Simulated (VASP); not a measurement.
# ZnSnO2 (P6/mmm) in VASP: single point with PBE

Aim: the single point of ZnSnO2 with PBE.

All numbers are computed with VASP 6.6.1; they aren't measurements. Logs are shortened: lines on timing, memory, paths and dates and some standing lists are left out, and cuts for length are marked.

## Step 1: The cell of the first run

The structure is hexagonal, space group P6/mmm (No. 191). The conventional cell has a = 3.473 Å, b = 3.473 Å, c = 6.763 Å, α = 90.00°, β = 90.00°, γ = 120.00°. Within 2.0 Å of Zn (site symmetry 6/mmm) lie 2 O at 1.50 Å. Sn (site symmetry 6/mmm) has 2 O at 1.88 Å within 2.5 Å. O (site symmetry 6mm) has 1 Zn at 1.50 Å and 1 Sn at 1.88 Å within 2.0 Å.

## Step 2: Single point, PBE

File INCAR:

```
SYSTEM = ZnSnO2
PREC = Accurate
ENCUT = 520
EDIFF = 1E-7
ISMEAR = 0
SIGMA = 0.1
LREAL = .False.
LASPH = .True.
NELM = 80
ALGO = Normal
ISIF = 2
LWAVE = .False.
LCHARG = .True.
GGA = PE
LELF = .True.
LVHAR = .True.
NBANDS = 27
```

File KPOINTS:

```
Automatic mesh
0
Gamma
  6 6 4
  0 0 0
```

File POSCAR:

```
ZnSnO2
1.0
    3.4728612400      0.0000000000      0.0000000000
   -1.7364306200      3.0075860600      0.0000000000
    0.0000000000      0.0000000000      6.7632698800
Zn Sn O
1 1 2
Direct
    0.0000000000      0.0000000000      0.5000000000
    0.0000000000      0.0000000000      0.0000000000
    0.0000000000      0.0000000000      0.7224815400
    0.0000000000      0.0000000000      0.2775184600
```

Potentials or basis: VASP PAW PBE potentials, release 64 (Zn, Sn_d, O).

On the command line:

```bash
$ cat potpaw_PBE.64/Zn/POTCAR potpaw_PBE.64/Sn_d/POTCAR potpaw_PBE.64/O/POTCAR > POTCAR
$ mpirun -np 1 vasp_std > vasp.out
```

OUTCAR:

```text
SYSTEM = ZnSnO2
   PREC = Accurate
   ENCUT = 520
   EDIFF = 1E-7
   ISMEAR = 0
   LREAL = .False.
   LASPH = .True.
   NELM = 80
   ISIF = 2
   GGA = PE

 ion  position               nearest neighbor table
   1  0.000  0.000  0.500-   3 1.50   4 1.50   2 3.38   2 3.38
   2  0.000  0.000  0.000-   3 1.88   4 1.88   1 3.38   1 3.38
   3  0.000  0.000  0.722-   1 1.50   2 1.88
   4  0.000  0.000  0.278-   1 1.50   2 1.88

  LATTYP: Found a hexagonal cell.
 ALAT       =     3.4728612400
 C/A-ratio  =     1.9474633199

  Lattice vectors:

 A1 = (   3.4728612400,   0.0000000000,   0.0000000000)
 A2 = (  -1.7364306200,   3.0075860600,   0.0000000000)
 A3 = (   0.0000000000,   0.0000000000,   6.7632698800)

Analysis of symmetry for initial positions (statically):
=====================================================================
 Subroutine PRICEL returns:
 Original cell was already a primitive cell.

 Routine SETGRP: Setting up the symmetry group for a
 hexagonal supercell.

 Subroutine GETGRP returns: Found 24 space group operations
 (whereof 24 operations were pure point group operations)
 out of a pool of 24 trial point group operations.

The static configuration has the point symmetry D_6h.

Analysis of symmetry for dynamics (positions and initial velocities):
=====================================================================
 Subroutine PRICEL returns:
 Original cell was already a primitive cell.

 Routine SETGRP: Setting up the symmetry group for a
 hexagonal supercell.

 Subroutine GETGRP returns: Found 24 space group operations
 (whereof 24 operations were pure point group operations)
 out of a pool of 24 trial point group operations.

The dynamic configuration has the point symmetry D_6h.

 Subroutine INISYM returns: Found 24 space group operations
 (whereof 24 operations are pure point group operations),
 and found     1 'primitive' translations

----------------------------------------------------------------------------------------

                                     Primitive cell

  volume of cell :      70.6419

  direct lattice vectors                    reciprocal lattice vectors
     3.472861240  0.000000000  0.000000000     0.287947007  0.166246282  0.000000000
    -1.736430620  3.007586060  0.000000000     0.000000000  0.332492564  0.000000000
     0.000000000  0.000000000  6.763269880     0.000000000  0.000000000  0.147857474

  length of vectors
     3.472861240  3.472861242  6.763269880     0.332492564  0.332492564  0.147857474

  position of ions in fractional coordinates (direct lattice)
     0.000000000  0.000000000  0.500000000
     0.000000000  0.000000000  0.000000000
     0.000000000  0.000000000  0.722481540
     0.000000000  0.000000000  0.277518460

  ion indices of the primitive-cell ions
   primitive index   ion index
                 1           1
                 2           2
                 3           3
                 4           4

----------------------------------------------------------------------------------------

 KPOINTS: Automatic mesh

Automatic generation of k-mesh.
 Grid dimensions read from file:
 generate k-points for:    6    6    4

 Generating k-lattice:

  Cartesian coordinates                     Fractional coordinates (reciprocal lattice)
     0.047991168  0.027707714  0.000000000     0.166666667 -0.000000000  0.000000000
     0.000000000  0.055415427  0.000000000     0.000000000  0.166666667  0.000000000
     0.000000000  0.000000000  0.036964368     0.000000000  0.000000000  0.250000000

  Length of vectors
     0.055415427  0.055415427  0.036964368

  Shift w.r.t. Gamma in fractional coordinates (k-lattice)
     0.000000000  0.000000000  0.000000000

 Subroutine IBZKPT returns following result:
 ===========================================

 Found     21 irreducible k-points:

 Following reciprocal coordinates:
            Coordinates               Weight
  0.000000  0.000000  0.000000      1.000000
  0.166667  0.000000  0.000000      6.000000
  0.333333 -0.000000  0.000000      6.000000
  0.500000 -0.000000  0.000000      3.000000
  0.166667  0.166667  0.000000      6.000000
  0.333333  0.166667  0.000000     12.000000
[... 13 lines left out ...]
  0.333333  0.166667  0.500000     12.000000
  0.333333  0.333333  0.500000      2.000000
   k-points           NKPTS =     21   k-points in BZ     NKDIM =     21   number of bands    NBANDS=     27
   number of dos      NEDOS =    301   number of ions     NIONS =      4
   total plane-waves  NPLWV =  39200
   dimension x,y,z NGX =    28 NGY =   28 NGZ =   50
   dimension x,y,z NGXF=    56 NGYF=   56 NGZF=  100
   ions per type =               1   1   2
   NGX,Y,Z   is equivalent  to a cutoff of  13.40, 13.40, 12.29 a.u.
   NGXF,Y,Z  is equivalent  to a cutoff of  26.81, 26.81, 24.58 a.u.
 SYSTEM =  ZnSnO2
   PREC   = accura    normal or accurate (medium, high low for compatibility)
   ISTART =      0    job   : 0-new  1-cont  2-samecut
   ICHARG =      2    charge: 1-file 2-atom 10-const
   ISPIN  =      1    spin polarized calculation?
   LNONCOLLINEAR =      F non collinear calculations
   LSORBIT =      F    spin-orbit coupling
   LASPH  =      T    aspherical Exc in radial PAW
   ENCUT  =  520.0 eV  38.22 Ry    6.18 a.u.   6.46  6.46 12.58*2*pi/ulx,y,z
   NELM   =     80;   NELMIN=  2; NELMDL= -5     # of ELM steps
   EDIFF  = 0.1E-06   stopping-criterion for ELM
   LREAL  =      F    real-space projection
   EDIFFG = 0.1E-05   stopping-criterion for IOM
   NSW    =      0    number of steps for IOM
   IBRION =     -1    ionic relax: 0-MD 1-quasi-New 2-CG
   NFREE  =      0    steps in history (QN), initial steepest desc. (CG)
   ISIF   =      2    stress and relaxation
   ISYM   =      2    0-nonsym 1-usesym 2-fastsym
   POTIM  = 0.5000    time-step for ionic-motion
   TEBEG  =    0.0;   TEEND  =   0.0 temperature during run
   PSTRESS=    0.0 pullay stress
   NELECT =      38.0000    total number of electrons
   NUPDOWN=      -1.0000    fix difference up-down
   EMIN   =  10.00;   EMAX   =-10.00  energy-range for DOS
   EFERMI =   0.00;   METHOD = LEGACY
   ISMEAR =     0;   SIGMA  =   0.10  broadening in eV -4-tet -1-fermi 0-gaus
   EFERMI_NEDOS =   21; number of points for ismear=-14 and -15
   IALGO  =     38    algorithm
   IMIX   =      4    mixing-type and parameters
     AMIX     =   0.40;   BMIX     =  1.00
     AMIX_MAG =   1.60;   BMIX_MAG =  1.00
  volume/ion in A,a.u.               =      17.66       119.18
  Fermi-wavevector in a.u.,A,eV,Ry     =   1.331421  2.516020 24.118789  1.772681
  Thomas-Fermi vector in A             =   2.460433
   LORBIT       =      0    0 simple, 1 ext, 2 COOP (PROOUT), +10 PAW based schemes
   GGA     = PE    functional components
   LHFCALC =     F    Hartree Fock is set to
   AEXX    =    0.0000 exact exchange contribution
   IVDW    =     0    specifies the selected vdW correction
   LEPSILON=     F    determine dielectric tensor
   LRPA    =     F    only Hartree local field effects (RPA)
 non-spin polarized calculation
 Gauss-broadening in eV      SIGMA  =   0.10
  energy-cutoff  :      520.00
  volume of cell :       70.64
 maximum number of plane-waves:      1934
 NGX is ok and might be reduce to    28
   NGX = 13   NGY = 13   NGZ = 25

 number of electron      37.9999998 magnetization

 Free energy of the ion-electron system (eV)
  ---------------------------------------------------
  ext. energy  EPLUGINS =         0.00000000
  ---------------------------------------------------
  free energy    TOTEN  =       -14.19753146 eV

  energy without entropy =      -14.19413448  energy(sigma->0) =      -14.19583297

 E-fermi :   3.3671     XC(G=0):  -9.4299

 val. band max:        3.3195398506   @ k =   0.3333   0.3333   0.0000
 cond. band min:       3.3974620772   @ k =   0.5000  -0.0000   0.2500
 fundamental gap:      0.0779222266
 Fermi energy:         3.3671025856

 k-point     1 :       0.0000    0.0000    0.0000
  band No.  band energies     occupation
      1     -19.3203      2.00000
      2     -18.3503      2.00000
      3     -18.3503      2.00000
      4     -18.1138      2.00000
      5     -18.1138      2.00000
      6     -15.9975      2.00000
[... 19 lines left out ...]
     26      14.7262      0.00000
     27      14.7300      0.00000

 k-point     2 :       0.1667    0.0000    0.0000
  band No.  band energies     occupation
      1     -19.3086      2.00000
      2     -18.3534      2.00000
      3     -18.3247      2.00000
      4     -18.1264      2.00000
      5     -18.1168      2.00000
      6     -15.9480      2.00000
[... 19 lines left out ...]
     26      14.3492      0.00000
     27      14.5007      0.00000

 k-point     3 :       0.3333   -0.0000    0.0000
  band No.  band energies     occupation
      1     -19.2854      2.00000
      2     -18.3602      2.00000
      3     -18.2729      2.00000
      4     -18.1511      2.00000
      5     -18.1228      2.00000
      6     -15.8476      2.00000
[... 19 lines left out ...]
     26      13.3715      0.00000
     27      13.7790      0.00000

 k-point     4 :       0.5000   -0.0000    0.0000
  band No.  band energies     occupation
      1     -19.2739      2.00000
      2     -18.3639      2.00000
      3     -18.2468      2.00000
      4     -18.1631      2.00000
      5     -18.1258      2.00000
      6     -15.7966      2.00000
[... 19 lines left out ...]
     26      12.1651      0.00000
     27      13.0035      0.00000

 k-point     5 :       0.1667    0.1667    0.0000
  band No.  band energies     occupation
      1     -19.2912      2.00000
      2     -18.3508      2.00000
      3     -18.2936      2.00000
      4     -18.1427      2.00000
      5     -18.1236      2.00000
      6     -15.8732      2.00000
[... 19 lines left out ...]
     26      14.5331      0.00000
     27      14.6811      0.00000

 k-point     6 :       0.3333    0.1667    0.0000
  band No.  band energies     occupation
      1     -19.2737      2.00000
      2     -18.3439      2.00000
      3     -18.2669      2.00000
      4     -18.1569      2.00000
      5     -18.1321      2.00000
      6     -15.7979      2.00000
[... 354 lines left out ...]
      1     -19.1656      2.00000
      2     -18.3635      2.00000
      3     -18.2468      2.00000
      4     -18.1630      2.00000
      5     -18.1257      2.00000
      6     -16.6865      2.00000
[... 19 lines left out ...]
     26      12.8339      0.00000
     27      13.4829      0.00000

 k-point    19 :       0.1667    0.1667    0.5000
  band No.  band energies     occupation
      1     -19.1809      2.00000
      2     -18.3508      2.00000
      3     -18.2935      2.00000
      4     -18.1426      2.00000
      5     -18.1235      2.00000
      6     -16.7417      2.00000
[... 19 lines left out ...]
     26      13.4490      0.00000
     27      13.8780      0.00000

 k-point    20 :       0.3333    0.1667    0.5000
  band No.  band energies     occupation
      1     -19.1653      2.00000
      2     -18.3437      2.00000
      3     -18.2669      2.00000
      4     -18.1568      2.00000
      5     -18.1320      2.00000
      6     -16.6866      2.00000
[... 19 lines left out ...]
     26      13.4036      0.00000
     27      13.6102      0.00000

 k-point    21 :       0.3333    0.3333    0.5000
  band No.  band energies     occupation
      1     -19.1599      2.00000
      2     -18.2998      2.00000
      3     -18.2998      2.00000
      4     -18.1481      2.00000
      5     -18.1481      2.00000
      6     -16.6682      2.00000
[... 19 lines left out ...]
     26      12.6158      0.00000
     27      15.0321      0.00000

------------------------ aborting loop because EDIFF is reached ----------------------------------------

  FORCE on cell =-STRESS in cart. coord.  units (eV):
  Direction    XX          YY          ZZ          XY          YZ          ZX
  --------------------------------------------------------------------------------------
  -------------------------------------------------------------------------------------
  Total       -0.6417613     -0.6417613     47.6229672      0.0000000     -0.0000000      0.0000000
  in kB      -14.5553249    -14.5553249   1080.1021260      0.0000000     -0.0000000      0.0000000
  external PRESSURE =     350.3304920 kB  Pullay stress =       0.0000000 kB

 VOLUME and BASIS-vectors are now :
 -----------------------------------------------------------------------------
  energy-cutoff  :      520.00
  volume of cell :       70.64
      direct lattice vectors                 reciprocal lattice vectors
     3.472861240  0.000000000  0.000000000     0.287947007  0.166246282  0.000000000
    -1.736430620  3.007586060  0.000000000     0.000000000  0.332492564  0.000000000
     0.000000000  0.000000000  6.763269880     0.000000000  0.000000000  0.147857474

 POSITION                                       TOTAL-FORCE (eV/Angst)
 -----------------------------------------------------------------------------------
      0.00000      0.00000      3.38163         0.000000      0.000000     -0.000000
      0.00000      0.00000      0.00000         0.000000      0.000000     -0.000000
      0.00000      0.00000      4.88634        -0.000000     -0.000000      9.019801
      0.00000      0.00000      1.87693         0.000000      0.000000     -9.019801
 -----------------------------------------------------------------------------------
    total drift:                               -0.000000     -0.000000      0.000000

  FREE ENERGIE OF THE ION-ELECTRON SYSTEM (eV)
  ---------------------------------------------------
  free  energy   TOTEN  =       -14.1975314621 eV

  energy  without entropy=      -14.1941344775  energy(sigma->0) =      -14.19583297
```

Wall time 54 s (1 thread of Intel Xeon Platinum 8488C (Sapphire Rapids), shared host); peak memory 0.2 GiB.

Results:

```yaml
Free_energy: -14.1975 eV
Pressure: 35.0 GPa
Largest_force: 9.020 eV/Å
Band_gap_on_the_k_mesh: zero (band 19 reaches 4.00 eV, above the bottom of band 20 at 3.02 eV)
```

Forces in eV/Å, atoms in the order of the input:
```
Zn   0.000  0.000  0.000
Sn   0.000  0.000  0.000
O    0.000  0.000  9.020
O    0.000  0.000 -9.020
```

Caveat: spin-orbit coupling is left out, which moves the levels of the heavy elements; forces of over 1 eV/Å act on the atoms, so gaps and moduli don't describe the material at rest.
